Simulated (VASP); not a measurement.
# Al4O in VASP: notebook

The runs below take Al4O through single point, relaxation of cell and atoms, with PBE.

All numbers are computed with VASP 6.6.1; they aren't measurements. Logs are shortened: lines on timing, memory, paths and dates and some standing lists are left out, and cuts for length are marked.

## Step 1: The cell of the first run

Symmetry: P2_1/m, No. 11, monoclinic system. Conventional cell: a = 5.139 Å, b = 2.909 Å, c = 10.194 Å, α = 90.00°, β = 103.59°, γ = 90.00°. Within 3.6 Å of Al (site symmetry m) lie 12 Al at 2.73 to 3.51 Å and 2 O at 3.54 Å. Within 3.6 Å of Al (site symmetry m) lie 12 Al at 2.75 to 3.03 Å and 1 O at 3.36 Å. Al (site symmetry m) has 3 O at 1.93 to 2.00 Å within 2.6 Å. Within 2.5 Å of Al (site symmetry m) lie 1 O at 1.88 Å. Within 2.6 Å of O (site symmetry m) lie 4 Al at 1.88 to 2.00 Å and 2 O at 2.53 Å.

## Step 2: Single point, PBE

INCAR reads:

```
PREC = Accurate
ENCUT = 520
EDIFF = 1E-7
ISMEAR = 0
SIGMA = 0.1
LREAL = F
LASPH = T
NELM = 80
ALGO = Normal
ISIF = 2
LWAVE = F
LCHARG = T
GGA = PE
LELF = T
LVHAR = T
NBANDS = 29
```

KPOINTS reads:

```
regular mesh
0
Gamma
  4 6 2
```

POSCAR reads:

```
Al4O
1.0
    5.1388172605      0.0000000000      0.0000000000
    0.0000000000      2.9086723755      0.0000000000
   -2.3949996551      0.0000000000      9.9083281263
Al O
8 2
Direct
    0.6366955516      0.2500000000      0.1075495287
    0.1452604335      0.7500000000      0.1145748014
    0.8547395665      0.2500000000      0.8854251986
    0.3633044484      0.7500000000      0.8924504713
    0.6701668775      0.7500000000      0.6188180346
    0.1304632996      0.2500000000      0.6689674490
    0.8695367004      0.7500000000      0.3310325510
    0.3298331225      0.2500000000      0.3811819654
    0.5828425967      0.7500000000      0.4166049839
    0.4171574033      0.2500000000      0.5833950161
```

Potentials or basis: VASP PAW PBE potentials, release 64 (Al, O).

The run is started by

```console
$ cat potpaw_PBE.64/Al/POTCAR potpaw_PBE.64/O/POTCAR > POTCAR
$ mpirun -np 1 vasp_std > vasp.out
```

OUTCAR:

```text
PREC = Accurate
   ENCUT = 520
   EDIFF = 1E-7
   ISMEAR = 0
   LREAL = F
   LASPH = T
   NELM = 80
   ISIF = 2
   GGA = PE

 ion  position               nearest neighbor table
   1  0.637  0.250  0.108-   4 2.73   4 2.73   7 2.73   7 2.73   3 2.75   2 2.93   2 2.93   2 2.98
                             2 2.98
   2  0.145  0.750  0.115-   4 2.75   3 2.86   3 2.86   7 2.89   1 2.93   1 2.93   1 2.98   1 2.98
                             8 3.03   8 3.03
   3  0.855  0.250  0.885-   1 2.75   2 2.86   2 2.86   6 2.89   4 2.93   4 2.93   4 2.98   4 2.98
                             5 3.03   5 3.03
   4  0.363  0.750  0.892-   1 2.73   1 2.73   6 2.73   6 2.73   2 2.75   3 2.93   3 2.93   3 2.98
                             3 2.98
   5  0.670  0.750  0.619-  10 1.93  10 1.93   9 2.00   6 2.72   6 2.72   8 3.01   8 3.01   3 3.03
                             3 3.03   6 3.28   6 3.28   7 3.33
   6  0.130  0.250  0.669-  10 1.88   5 2.72   5 2.72   4 2.73   4 2.73   3 2.89   5 3.28   5 3.28
                             8 3.33
   7  0.870  0.750  0.331-   9 1.88   8 2.72   8 2.72   1 2.73   1 2.73   2 2.89   8 3.28   8 3.28
                             5 3.33
   8  0.330  0.250  0.381-   9 1.93   9 1.93  10 2.00   7 2.72   7 2.72   5 3.01   5 3.01   2 3.03
                             2 3.03   7 3.28   7 3.28   6 3.33
   9  0.583  0.750  0.417-   7 1.88   8 1.93   8 1.93   5 2.00
  10  0.417  0.250  0.583-   6 1.88   5 1.93   5 1.93   8 2.00

  LATTYP: Found a simple monoclinic cell.
 ALAT       =     5.1388172605
 B/A-ratio  =     0.5660198112
 C/A-ratio  =     1.9836615086
 COS(beta)  =    -0.2349496026

  Lattice vectors:

 A1 = (   5.1388172605,   0.0000000000,   0.0000000000)
 A2 = (   0.0000000000,   2.9086723755,   0.0000000000)
 A3 = (  -2.3949996551,   0.0000000000,   9.9083281263)

Analysis of symmetry for initial positions (statically):
=====================================================================
 Subroutine PRICEL returns:
 Original cell was already a primitive cell.

 Routine SETGRP: Setting up the symmetry group for a
 simple monoclinic supercell.

 Subroutine GETGRP returns: Found  4 space group operations
 (whereof  2 operations were pure point group operations)
 out of a pool of  4 trial point group operations.

The static configuration has the point symmetry S_2 .
 The point group associated with its full space group is C_2h.

Analysis of symmetry for dynamics (positions and initial velocities):
=====================================================================
 Subroutine PRICEL returns:
[... 135 lines left out ...]
   PSTRESS=    0.0 pullay stress
   NELECT =      36.0000    total number of electrons
   NUPDOWN=      -1.0000    fix difference up-down
   EMIN   =  10.00;   EMAX   =-10.00  energy-range for DOS
   EFERMI =   0.00;   METHOD = LEGACY
   ISMEAR =     0;   SIGMA  =   0.10  broadening in eV -4-tet -1-fermi 0-gaus
   EFERMI_NEDOS =   21; number of points for ismear=-14 and -15
   IALGO  =     38    algorithm
   IMIX   =      4    mixing-type and parameters
     AMIX     =   0.40;   BMIX     =  1.00
     AMIX_MAG =   1.60;   BMIX_MAG =  1.00
  volume/ion in A,a.u.               =      14.81        99.94
  Fermi-wavevector in a.u.,A,eV,Ry     =   1.021699  1.930731 14.202692  1.043868
  Thomas-Fermi vector in A             =   2.155338
   LORBIT       =      0    0 simple, 1 ext, 2 COOP (PROOUT), +10 PAW based schemes
   GGA     = PE    functional components
   LHFCALC =     F    Hartree Fock is set to
   AEXX    =    0.0000 exact exchange contribution
   IVDW    =     0    specifies the selected vdW correction
   LEPSILON=     F    determine dielectric tensor
   LRPA    =     F    only Hartree local field effects (RPA)
 non-spin polarized calculation
 Gauss-broadening in eV      SIGMA  =   0.10
  energy-cutoff  :      520.00
  volume of cell :      148.10
 maximum number of plane-waves:      4018
 NGX is ok and might be reduce to    40
   NGX = 19   NGY = 11   NGZ = 37

 number of electron      36.0000002 magnetization

 Free energy of the ion-electron system (eV)
  ---------------------------------------------------
  ext. energy  EPLUGINS =         0.00000000
  ---------------------------------------------------
  free energy    TOTEN  =       -47.97577739 eV

  energy without entropy =      -47.97178301  energy(sigma->0) =      -47.97378020

 E-fermi :   7.8770     XC(G=0): -10.2136

 val. band max:        7.8425041202   @ k =   0.0000   0.0000   0.5000
 cond. band min:       7.9753654714   @ k =   0.5000   0.0000   0.0000
 fundamental gap:      0.1328613511
 Fermi energy:         7.8770066212

 k-point     1 :       0.0000    0.0000    0.0000
  band No.  band energies     occupation
      1     -14.1501      2.00000
      2     -12.9188      2.00000
      3      -2.7268      2.00000
      4      -1.6369      2.00000
      5      -1.1531      2.00000
      6      -0.3473      2.00000
[... 757 lines left out ...]
     28      11.9108      0.00000
     29      13.0289      0.00000

------------------------ aborting loop because EDIFF is reached ----------------------------------------

  FORCE on cell =-STRESS in cart. coord.  units (eV):
  Direction    XX          YY          ZZ          XY          YZ          ZX
  --------------------------------------------------------------------------------------
  -------------------------------------------------------------------------------------
  Total        1.1927940     -0.7942447     -0.6615719      0.0000000      0.0000000      0.8452283
  in kB       12.9038015     -8.5922427     -7.1569714      0.0000000      0.0000000      9.1437906
  external PRESSURE =      -0.9484709 kB  Pullay stress =       0.0000000 kB

 VOLUME and BASIS-vectors are now :
 -----------------------------------------------------------------------------
  energy-cutoff  :      520.00
  volume of cell :      148.10
      direct lattice vectors                 reciprocal lattice vectors
     5.138817260  0.000000000  0.000000000     0.194597307  0.000000000  0.047037248
     0.000000000  2.908672376  0.000000000     0.000000000  0.343799463  0.000000000
    -2.394999655  0.000000000  9.908328126     0.000000000  0.000000000  0.100925200

 POSITION                                       TOTAL-FORCE (eV/Angst)
 -----------------------------------------------------------------------------------
      3.01428      0.72717      1.06564         0.058101      0.000000      0.092131
      0.47206      2.18150      1.13524        -0.027405      0.000000      0.183754
      2.27176      0.72717      8.77308         0.027405      0.000000     -0.183754
     -0.27046      2.18150      8.84269        -0.058101     -0.000000     -0.092131
      1.96180      2.18150      6.13145         0.061075      0.000000      0.146096
     -0.93175      0.72717      6.62835        -0.098336      0.000000      0.059182
      3.67557      2.18150      3.27998         0.098336      0.000000     -0.059182
      0.78202      0.72717      3.77688        -0.061075      0.000000     -0.146096
      1.99735      2.18150      4.12786         0.013834      0.000000     -0.074599
      0.74646      0.72717      5.78047        -0.013834      0.000000      0.074599
 -----------------------------------------------------------------------------------
    total drift:                                0.000000      0.000000      0.000000

  FREE ENERGIE OF THE ION-ELECTRON SYSTEM (eV)
  ---------------------------------------------------
  free  energy   TOTEN  =       -47.9757773891 eV

  energy  without entropy=      -47.9717830057  energy(sigma->0) =      -47.97378020
```

OSZICAR:

```text
N       E                     dE             d eps       ncg     rms          rms(c)
DAV:   1     0.109556661787E+03    0.10956E+03   -0.14555E+04  1392   0.105E+03
DAV:   2    -0.378686992754E+02   -0.14743E+03   -0.13952E+03  1766   0.178E+02
DAV:   3    -0.509657331484E+02   -0.13097E+02   -0.13004E+02  1755   0.540E+01
DAV:   4    -0.511035344227E+02   -0.13780E+00   -0.13772E+00  1692   0.626E+00
DAV:   5    -0.511052085790E+02   -0.16742E-02   -0.16741E-02  1665   0.725E-01    0.110E+01
DAV:   6    -0.480248260289E+02    0.30804E+01   -0.14563E+01  1699   0.212E+01    0.414E+00
DAV:   7    -0.480151973434E+02    0.96287E-02   -0.96058E-01  1567   0.553E+00    0.246E+00
DAV:   8    -0.479882738285E+02    0.26924E-01   -0.29144E-01  1762   0.333E+00    0.768E-01
DAV:   9    -0.479750268774E+02    0.13247E-01   -0.65150E-02  1785   0.168E+00    0.207E-01
DAV:  10    -0.479762334547E+02   -0.12066E-02   -0.12805E-02  1580   0.532E-01    0.189E-01
DAV:  11    -0.479757635358E+02    0.46992E-03   -0.30454E-03  1797   0.353E-01    0.365E-02
DAV:  12    -0.479757771945E+02   -0.13659E-04   -0.39876E-04  1592   0.107E-01    0.142E-02
DAV:  13    -0.479757774393E+02   -0.24474E-06   -0.21802E-05  1670   0.249E-02    0.736E-03
DAV:  14    -0.479757782746E+02   -0.83528E-06   -0.38856E-06  1821   0.131E-02    0.631E-03
DAV:  15    -0.479757773580E+02    0.91655E-06   -0.16666E-06  1726   0.885E-03    0.154E-03
DAV:  16    -0.479757773891E+02   -0.31099E-07   -0.62102E-07  1554   0.382E-03
   1 F= -.47975777E+02 E0= -.47973780E+02  d E =-.399438E-02
```

stdout:

```text
POSCAR found type information on POSCAR AlO
 POSCAR found :  2 types and      10 ions
 scaLAPACK will be used
 LDA part: xc-table for (Slater+PW92), standard interpolation
 POSCAR, INCAR and KPOINTS ok, starting setup
 FFT: planning ... GRIDC
 FFT: planning ... GRID_SOFT
 FFT: planning ... GRID
 WAVECAR not read
 entering main loop
```

It took 84 s on 1 thread of AMD EPYC 9R14 (Zen 4), shared host; peak memory 0.26 GiB.

Results:

```
Free energy            : -47.9758 eV
Pressure               : -0.1 GPa
Largest force          : 0.186 eV/Å
Band gap on the k mesh : zero (bands 18 and 19 overlap by 2.58 eV)
```

Forces in eV/Å, atoms in the order of the input:
```
Al   0.058  0.000  0.092
Al  -0.027  0.000  0.184
Al   0.027  0.000 -0.184
Al  -0.058  0.000 -0.092
Al   0.061  0.000  0.146
Al  -0.098  0.000  0.059
Al   0.098  0.000 -0.059
Al  -0.061  0.000 -0.146
O    0.014  0.000 -0.075
O   -0.014  0.000  0.075
```

Caveat: the k points lie up to 0.36 Å⁻¹ apart, too coarse for converged energies and pressures of a metal.

(Part 1 of 2 ends here.)

The gap in the log of VASP goes by the Fermi energy; the results here count the filled bands.